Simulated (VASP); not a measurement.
Crystal: Si.

```xyz
2
Lattice="0.0000 2.7150 2.7150 2.7150 0.0000 2.7150 2.7150 2.7150 0.0000" Properties=species:S:1:pos:R:3 pbc="T T T"
Si    0.0000    0.0000    0.0000
Si    1.3575    1.3575    1.3575
```

```yaml
Program: VASP 6.6.1
Task: relaxation of cell and atoms
Functional: PBE
Potentials_or_basis: VASP PAW PBE potentials, release 64 (Si)
Cutoff: 600 eV
k_mesh: 15 × 15 × 15
Occupations: methfessel-paxton, width 0.05 eV
Spin: no spin polarisation
```

At the start: pressure 2.0 GPa; volume 20.01 Å³/atom.

Q: How do energy, volume and symmetry change on relaxing?

A: Over 3 steps the energy falls by 2.6 meV/atom and the volume is 20.44 Å³/atom (+2.1 %); space group Fd-3m (No. 227, to 0.1 Å) before and after.

The path:
| step | energy change (eV) | largest force (eV/Å) | pressure (GPa) | volume (Å³) |
| --- | --- | --- | --- | --- |
| 1 | 0.0000 | 0.0000 | 1.99 | 40.03 |
| 2 | -0.0029 | 0.0000 | -1.24 | 41.48 |
| 3 | -0.0052 | 0.0000 | 0.01 | 40.89 |

Final structure:
```xyz
2
Lattice="0.0000 2.7343 2.7343 2.7343 0.0000 2.7343 2.7343 2.7343 0.0000" Properties=species:S:1:pos:R:3 pbc="T T T"
Si    0.0000    0.0000    0.0000
Si    1.3672    1.3672    1.3672
```

Run time: the PBE cell relaxation behind this (2 atoms in its input) needed 65 s (wall time) on one MPI rank of AMD EPYC 7R13 (Zen 3). Launch command: `mpirun -np 1 vasp_std > vasp.out`. The host was shared, so the time is rough.
